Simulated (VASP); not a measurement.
# ZrC (Fm-3m) in VASP: a series of runs, part 2 of 2

VASP 6.6.1.

## 4. Single point, PBEsol

This run uses another cell than the first one, of 13.35 Å³/atom.

Contents of INCAR:

```
PREC     = Accurate       # precision mode
ENCUT    = 600            # plane-wave cutoff, eV
EDIFF    = 1E-6           # SCF threshold, eV
ISMEAR   = 0              # smearing method
SIGMA    = 0.05           # smearing width, eV
LREAL    = F              # projectors in reciprocal space
LASPH    = T              # aspherical terms in the spheres
NELM     = 120            # most SCF steps
ALGO     = Normal         # electronic algorithm
ISIF     = 2              # what is computed and relaxed
LWAVE    = F              # write WAVECAR
LCHARG   = T              # write CHGCAR
GGA      = PS             # functional
LELF     = T              # ELF
LVHAR    = T            
NBANDS   = 15             # bands
GGA_COMPAT= F
```

Contents of KPOINTS:

```
Automatic mesh
0
Gamma
  12 12 12
```

Contents of POSCAR:

```
ZrC
1.0
    0.0000000000      2.3724099670      2.3724099670
    2.3724099670      0.0000000000      2.3724099670
    2.3724099670      2.3724099670      0.0000000000
Zr C
1 1
Direct
    0.5000000000      0.5000000000      0.5000000000
    0.0000000000      0.0000000000      0.0000000000
```

Potentials or basis: VASP PAW PBE potentials, release 64 (Zr_sv, C).

On the command line:

```bash
$ cat potpaw_PBE.64/Zr_sv/POTCAR potpaw_PBE.64/C/POTCAR > POTCAR
$ mpirun -np 1 vasp_std > vasp.out
```

OUTCAR:

```text
PREC = Accurate
   ENCUT = 600
   EDIFF = 1E-6
   ISMEAR = 0
   LREAL = F
   LASPH = T
   NELM = 120
   ISIF = 2
   GGA = PS

 ion  position               nearest neighbor table
   1  0.500  0.500  0.500-   2 2.37   2 2.37   2 2.37   2 2.37   2 2.37   2 2.37
   2  0.000  0.000  0.000-   1 2.37   1 2.37   1 2.37   1 2.37   1 2.37   1 2.37

  LATTYP: Found a face centered cubic cell.
 ALAT       =     4.7448199340

  Lattice vectors:

 A1 = (   0.0000000000,   2.3724099670,   2.3724099670)
 A2 = (   2.3724099670,   0.0000000000,   2.3724099670)
 A3 = (   2.3724099670,   2.3724099670,   0.0000000000)

Analysis of symmetry for initial positions (statically):
=====================================================================
 Subroutine PRICEL returns:
 Original cell was already a primitive cell.

 Routine SETGRP: Setting up the symmetry group for a
 face centered cubic supercell.

 Subroutine GETGRP returns: Found 48 space group operations
 (whereof 48 operations were pure point group operations)
 out of a pool of 48 trial point group operations.

The static configuration has the point symmetry O_h .

Analysis of symmetry for dynamics (positions and initial velocities):
=====================================================================
 Subroutine PRICEL returns:
 Original cell was already a primitive cell.

 Routine SETGRP: Setting up the symmetry group for a
 face centered cubic supercell.

 Subroutine GETGRP returns: Found 48 space group operations
 (whereof 48 operations were pure point group operations)
 out of a pool of 48 trial point group operations.

The dynamic configuration has the point symmetry O_h .

 Subroutine INISYM returns: Found 48 space group operations
 (whereof 48 operations are pure point group operations),
 and found     1 'primitive' translations

----------------------------------------------------------------------------------------

                                     Primitive cell

  volume of cell :      26.7054

  direct lattice vectors                    reciprocal lattice vectors
     0.000000000  2.372409967  2.372409967    -0.210756154  0.210756154  0.210756154
     2.372409967  0.000000000  2.372409967     0.210756154 -0.210756154  0.210756154
     2.372409967  2.372409967  0.000000000     0.210756154  0.210756154 -0.210756154

  length of vectors
     3.355094351  3.355094351  3.355094351     0.365040366  0.365040366  0.365040366

  position of ions in fractional coordinates (direct lattice)
     0.500000000  0.500000000  0.500000000
     0.000000000  0.000000000  0.000000000

  ion indices of the primitive-cell ions
   primitive index   ion index
                 1           1
                 2           2

----------------------------------------------------------------------------------------

 KPOINTS: Automatic mesh

Automatic generation of k-mesh.
 Grid dimensions read from file:
 generate k-points for:   12   12   12

 Generating k-lattice:

  Cartesian coordinates                     Fractional coordinates (reciprocal lattice)
    -0.017563013  0.017563013  0.017563013     0.083333333  0.000000000  0.000000000
     0.017563013 -0.017563013  0.017563013     0.000000000  0.083333333  0.000000000
     0.017563013  0.017563013 -0.017563013     0.000000000  0.000000000  0.083333333

  Length of vectors
     0.030420031  0.030420031  0.030420031

[... 37 lines left out ...]
   total plane-waves  NPLWV =  21952
   dimension x,y,z NGX =    28 NGY =   28 NGZ =   28
   dimension x,y,z NGXF=    56 NGYF=   56 NGZF=   56
   ions per type =               1   1
   NGX,Y,Z   is equivalent  to a cutoff of  13.87, 13.87, 13.87 a.u.
   NGXF,Y,Z  is equivalent  to a cutoff of  27.75, 27.75, 27.75 a.u.
 SYSTEM =  unknown system
   PREC   = accura    normal or accurate (medium, high low for compatibility)
   ISTART =      0    job   : 0-new  1-cont  2-samecut
   ICHARG =      2    charge: 1-file 2-atom 10-const
   ISPIN  =      1    spin polarized calculation?
   LNONCOLLINEAR =      F non collinear calculations
   LSORBIT =      F    spin-orbit coupling
   LASPH  =      T    aspherical Exc in radial PAW
   ENCUT  =  600.0 eV  44.10 Ry    6.64 a.u.   6.70  6.70  6.70*2*pi/ulx,y,z
   NELM   =    120;   NELMIN=  2; NELMDL= -5     # of ELM steps
   EDIFF  = 0.1E-05   stopping-criterion for ELM
   LREAL  =      F    real-space projection
   EDIFFG = 0.1E-04   stopping-criterion for IOM
   NSW    =      0    number of steps for IOM
   IBRION =     -1    ionic relax: 0-MD 1-quasi-New 2-CG
   NFREE  =      0    steps in history (QN), initial steepest desc. (CG)
   ISIF   =      2    stress and relaxation
   ISYM   =      2    0-nonsym 1-usesym 2-fastsym
   POTIM  = 0.5000    time-step for ionic-motion
   TEBEG  =    0.0;   TEEND  =   0.0 temperature during run
   PSTRESS=    0.0 pullay stress
   NELECT =      16.0000    total number of electrons
   NUPDOWN=      -1.0000    fix difference up-down
   EMIN   =  10.00;   EMAX   =-10.00  energy-range for DOS
   EFERMI =   0.00;   METHOD = LEGACY
   ISMEAR =     0;   SIGMA  =   0.05  broadening in eV -4-tet -1-fermi 0-gaus
   EFERMI_NEDOS =   21; number of points for ismear=-14 and -15
   IALGO  =     38    algorithm
   IMIX   =      4    mixing-type and parameters
     AMIX     =   0.40;   BMIX     =  1.00
     AMIX_MAG =   1.60;   BMIX_MAG =  1.00
  volume/ion in A,a.u.               =      13.35        90.11
  Fermi-wavevector in a.u.,A,eV,Ry     =   1.380114  2.608038 25.915231  1.904716
  Thomas-Fermi vector in A             =   2.505021
   LORBIT       =      0    0 simple, 1 ext, 2 COOP (PROOUT), +10 PAW based schemes
   GGA     = PS    functional components
   LHFCALC =     F    Hartree Fock is set to
   AEXX    =    0.0000 exact exchange contribution
   IVDW    =     0    specifies the selected vdW correction
   LEPSILON=     F    determine dielectric tensor
   LRPA    =     F    only Hartree local field effects (RPA)
 non-spin polarized calculation
 Gauss-broadening in eV      SIGMA  =   0.05
  energy-cutoff  :      600.00
  volume of cell :       26.71
 maximum number of plane-waves:       911
   NGX = 13   NGY = 13   NGZ = 13

 number of electron      16.0000000 magnetization

 Free energy of the ion-electron system (eV)
  ---------------------------------------------------
  ext. energy  EPLUGINS =         0.00000000
  ---------------------------------------------------
  free energy    TOTEN  =       -20.53401240 eV

  energy without entropy =      -20.53331807  energy(sigma->0) =      -20.53366523

 E-fermi :   9.2462     XC(G=0): -12.1416

 val. band max:        9.2147491153   @ k =   0.5000   0.5000   0.0000
 cond. band min:       9.2654776900   @ k =   0.4167   0.3333   0.0000
 fundamental gap:      0.0507285746
 Fermi energy:         9.2461687769

 k-point     1 :       0.0000    0.0000    0.0000
  band No.  band energies     occupation
      1     -38.9152      2.00000
      2     -16.6735      2.00000
      3     -16.6735      2.00000
      4     -16.6735      2.00000
      5      -2.0086      2.00000
      6      10.1180      0.00000
      7      10.1180      0.00000
      8      10.1180      0.00000
      9      10.2169      0.00000
     10      10.2169      0.00000
     11      10.2169      0.00000
     12      11.8946      0.00000
     13      11.8946      0.00000
     14      16.1452      0.00000
[... 401 lines left out ...]
      2     -17.3763      2.00000
      3     -16.8894      2.00000
      4     -16.7760      2.00000
      5       0.5722      2.00000
      6       4.5669      2.00000
      7       6.6063      2.00000
      8       6.6185      2.00000
      9      12.7479      0.00000
     10      13.2825      0.00000
     11      13.8565      0.00000
     12      16.8990      0.00000
     13      18.3182      0.00000
     14      18.5972      0.00000
     15      22.2181      0.00000

 [... further k-points ...]

------------------------ aborting loop because EDIFF is reached ----------------------------------------

  FORCE on cell =-STRESS in cart. coord.  units (eV):
  Direction    XX          YY          ZZ          XY          YZ          ZX
  --------------------------------------------------------------------------------------
  -------------------------------------------------------------------------------------
  Total       -1.6717978     -1.6717978     -1.6717978      0.0000000     -0.0000000      0.0000000
  in kB     -100.2986540   -100.2986540   -100.2986540      0.0000000     -0.0000000      0.0000000
  external PRESSURE =    -100.2986540 kB  Pullay stress =       0.0000000 kB

 VOLUME and BASIS-vectors are now :
 -----------------------------------------------------------------------------
  energy-cutoff  :      600.00
  volume of cell :       26.71
      direct lattice vectors                 reciprocal lattice vectors
     0.000000000  2.372409967  2.372409967    -0.210756154  0.210756154  0.210756154
     2.372409967  0.000000000  2.372409967     0.210756154 -0.210756154  0.210756154
     2.372409967  2.372409967  0.000000000     0.210756154  0.210756154 -0.210756154

 POSITION                                       TOTAL-FORCE (eV/Angst)
 -----------------------------------------------------------------------------------
      2.37241      2.37241      2.37241        -0.000000      0.000000      0.000000
      0.00000      0.00000      0.00000         0.000000     -0.000000     -0.000000
 -----------------------------------------------------------------------------------
    total drift:                                0.000000      0.000000      0.000000

  FREE ENERGIE OF THE ION-ELECTRON SYSTEM (eV)
  ---------------------------------------------------
  free  energy   TOTEN  =       -20.5340123989 eV

  energy  without entropy=      -20.5333180688  energy(sigma->0) =      -20.53366523
```

It took 31 s on 1 thread of Intel Xeon 8481C, shared host; peak memory 0.18 GiB.

Results:

```
Free energy            : -20.5340 eV
Pressure               : -10.0 GPa
Band gap on the k mesh : zero (bands 8 and 9 overlap by 1.31 eV)
```

Caveat: the cell stands under tension; the PAW data sets were made with another functional, which shifts forces and pressure a little.

## 5. Overview

| cell | gap on the mesh (eV) | pressure (GPa) |
| --- | --- | --- |
| a = 3.277 Å, angles 60.0°, 2 atoms | none | 6.0 |
| a = 3.301 Å, angles 60.0°, 2 atoms | none | 0.4 |
| a = 3.355 Å, angles 60.0°, 2 atoms | none | -10.0 |

Alike in all rows: task single point; level PBEsol; potentials or basis VASP PAW PBE potentials, release 64 (Zr_sv, C); no spin polarisation; k mesh 12 × 12 × 12; cutoff (eV) 600; smearing gaussian 0.05 eV.

Caveats: the PAW data sets were made with another functional, which shifts forces and pressure a little; the cell stands under pressure (at least some runs); the cell stands under tension (at least some runs).

Absolute energies hang on the potentials; compare differences alone.

The gap in the log of VASP goes by the Fermi energy; the results here count the filled bands.